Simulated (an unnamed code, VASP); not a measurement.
## One calculation of Al2Si, two programs

```xyz
3
Lattice="3.2575 0.0000 0.0000 0.0000 3.2575 0.0000 0.0000 0.0000 5.3583" Properties=species:S:1:pos:R:3 pbc="T T T"
Al    1.6288    1.6288    1.3721
Al    1.6288    1.6288    3.9862
Si    0.0000    0.0000    0.0000
```

Change from the starting cell: species swapped into the Ga2Cu type (P4/mmm, No. 123).

Alike in both runs: functional PBE; k mesh 14 × 14 × 8; occupations gaussian, width 0.1 eV; no spin polarisation.

The unnamed code relaxed the structure, and its values are those at the end. VASP's run is a single point on that final structure, the one shown.

```csv
,VASP,unnamed code
version,VASP 6.6.1,unnamed code
potentials or method,"VASP PAW PBE potentials, release 64 (Al, Si)","scalar-relativistic, plane waves, PAW"
plane-wave cutoff (eV),500,420
valence electrons in the cell,10,10
```

```tsv
	VASP	unnamed code	unnamed code less VASP
gap on the k mesh at the Fermi level (eV)	none	none	-
pressure (GPa)	0.0	0.0	+0.04
```

A gap of «none» marks a metal or a gap that the smearing closes.

Run times:

- unnamed code: 52 s of wall time on 1 thread of an Arm Neoverse V1, started by `dft run input.yaml --threads 1 --pin off --max-ram 2560MiB --backend cpu --events-out ev --progress --plain --runs-dir out`.

Each run was timed once on a shared host, so it is rough. The unnamed code's time covers its whole relaxation, of 8 steps. The unnamed code was a development build. These times show the scale of the cost.
